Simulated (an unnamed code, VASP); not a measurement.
HfN: VASP beside the unnamed code

Contents of INCAR:

```
SYSTEM = HfN
PREC = Accurate
ENCUT = 520
EDIFF = 1E-7
ISMEAR = 0
SIGMA = 0.1
LREAL = .False.
LASPH = .True.
NELM = 100
ALGO = Normal
ISIF = 2
LWAVE = .False.
LCHARG = .False.
GGA = PE
NBANDS = 14
```

KPOINTS

```
regular mesh
0
Gamma
  20 20 20
  0 0 0
```

The input POSCAR:

```
HfN
1.0
    0.0000000000      2.3847521867      2.0270393587
    2.3847521867      0.0000000000      2.0270393587
    2.3847521867      2.3847521867      0.0000000000
Hf N
1 1
Direct
    0.0000000000      0.0000000000      0.0000000000
    0.5000000000      0.5000000000      0.5000000000
```

Input for the unnamed code:

```yaml
crystal:
  lattice:
    - [0.0, 2.3847521867, 2.0270393587]
    - [2.3847521867, 0.0, 2.0270393587]
    - [2.3847521867, 2.3847521867, 0.0]
  atoms:
    - { symbol: Hf, position: [0.0, 0.0, 0.0] }
    - { symbol: "N", position: [0.5, 0.5, 0.5] }
basis:
  ecutwfc: 420
kpoints:
  mp_grid: { grid: [20, 20, 20] }
hamiltonian:
  xc: pbe
scf:
  occupations: { method: gaussian, width: 0.1 }
output:
  forces: true
  stress: true
  eigenvalues: true
```

Alike in both runs: task single point; functional PBE; k mesh 20 × 20 × 20; occupations gaussian, width 0.1 eV; no spin polarisation.

|  | VASP | unnamed code |
| --- | --- | --- |
| version | VASP 6.6.1 | unnamed code |
| potentials or method | VASP PAW PBE potentials, release 64 (Hf_pv, N) | scalar-relativistic, plane waves, PAW |
| plane-wave cutoff (eV) | 520 | 420 |
| valence electrons in the cell | 15 | 31 |

The unnamed code gave:

```
gap on the k mesh at the Fermi level (eV)                     : none
pressure (GPa)                                                : 24.1
traceless stress, the component that is largest in VASP (GPa) : 73.17
```

Task: Estimate VASP's values.

Result: gap on the k mesh at the Fermi level (eV): none; pressure (GPa): 22.3; traceless stress, the component that is largest in VASP (GPa): 73.63.

A gap of «none» marks a metal or a gap that the smearing closes. VASP's potentials hold 15 valence electrons a cell and the unnamed code's 31, so a difference there can come from the potentials and not from the codes.

Spin-orbit coupling is off throughout.

Run times:

- unnamed code: 24 s of wall time on 1 thread of an AMD EPYC (Zen 3), started by `dft run input.yaml --threads 1 --pin off --max-ram 2560MiB --backend cpu --events-out ev --progress --plain --runs-dir out`.

Each time is that of a single run on a shared host, so it is rough. A time includes anything else that the run computed. The unnamed code was a development build. These times show the scale of the cost.
